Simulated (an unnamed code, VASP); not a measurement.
# BN in VASP and in the unnamed code

Contents of POSCAR:

```
BN
1.0
    0.0000000000      1.7867772104      1.8125564011
    1.7867772104      0.0000000000      1.8125564011
    1.7867772104      1.7867772104      0.0000000000
B N
1 1
Direct
    0.0000000000      0.0000000000      0.0000000000
    0.2500000000      0.2500000000      0.2500000000
```

File INCAR.step1:

```
  PREC = Accurate
  ENCUT = 1460
  ISMEAR = 0
  SIGMA = 0.01
  LREAL = False
  LASPH = True
  NELM = 120
  NBANDS = 11
  GGA = PE
  ALGO = Normal
  EDIFF = 1E-5
  LWAVE = True
  LCHARG = False
  GGA_COMPAT = False
```

File INCAR.step2:

```
  PREC = Accurate
  ENCUT = 1460
  EDIFF = 1E-6
  ISMEAR = 0
  SIGMA = 0.01
  LREAL = False
  LASPH = True
  NELM = 120
  ALGO = Normal
  ISIF = 2
  LWAVE = False
  LCHARG = True
  METAGGA = R2SCAN
  LMIXTAU = True
  LELF = True
  LVHAR = True
  NBANDS = 11
  ISTART = 1
  GGA_COMPAT = False
```

KPOINTS

```
regular mesh
0
Gamma
  12 12 12
```

Input for the unnamed code:

```yaml
crystal:
  lattice:
    - [0.0, 1.7867772104, 1.8125564011]
    - [1.7867772104, 0.0, 1.8125564011]
    - [1.7867772104, 1.7867772104, 0.0]
  atoms:
    - { symbol: B, position: [0.0, 0.0, 0.0] }
    - { symbol: "N", position: [0.25, 0.25, 0.25] }
kpoints:
  mp_grid: { grid: [12, 12, 12] }
  band_path:
    path:
      - [0.0, 0.0, 0.0]
      - [-0.5, -0.5, 0.0]
      - [-0.375, -0.375, 0.25]
      - [-0.375, 0.0, 0.375]
      - [0.0, 0.0, 0.5]
      - [-0.5, -0.25, 0.25]
      - [0.0, 0.5, 0.5]
    npoints: 1
hamiltonian:
  xc: r2scan
scf:
  occupations: { method: fixed }
  n_extra_bands: 4
output:
  forces: true
  stress: true
  eigenvalues: true
  write_density: true
  write_potential: true
  elf: true
  volumetric_format: npy
```

Change from the starting cell: epitaxial_xy strain -1.0%.

Alike in both runs: task single point; functional r2SCAN; k mesh 12 × 12 × 12; no spin polarisation.

|  | VASP | unnamed code |
| --- | --- | --- |
| version | VASP 6.6.1 | unnamed code |
| potentials or method | VASP PAW PBE potentials, release 64 (B_h, N_h) | plane waves, PAW |
| plane-wave cutoff (eV) | 1460 | 500 |
| occupations | gaussian, width 0.01 eV | fixed |
| valence electrons in the cell | 8 | 8 |

```tsv
	VASP	unnamed code	unnamed code less VASP
gap on the k mesh at the Fermi level (eV)	4.88	4.89	+0.005
pressure (GPa)	5.9	6.4	+0.49
traceless stress, the component that is largest in VASP (GPa)	-6.43	-6.41	+0.016
```

VASP's potentials were made for PBE, not for r2SCAN.

Time and hardware:

|  | VASP | unnamed code |
| --- | --- | --- |
| wall time | not given | 1.9 s |
| run on | 1 core | 2 threads |
| processor | Intel Xeon 6975P-C (Granite Rapids) | AMD EPYC 7R13 (Zen 3) |
| launch command | `mpirun -np 1 vasp_std > vasp.out` | `dft run input.yaml --threads 2 --pin off --max-ram 20275MiB --backend cpu --events-out ev --progress --plain --runs-dir out` |

Each time is that of a single run on a shared host, so it is rough. A run may also have computed things that aren't shown. The unnamed code was a development build.
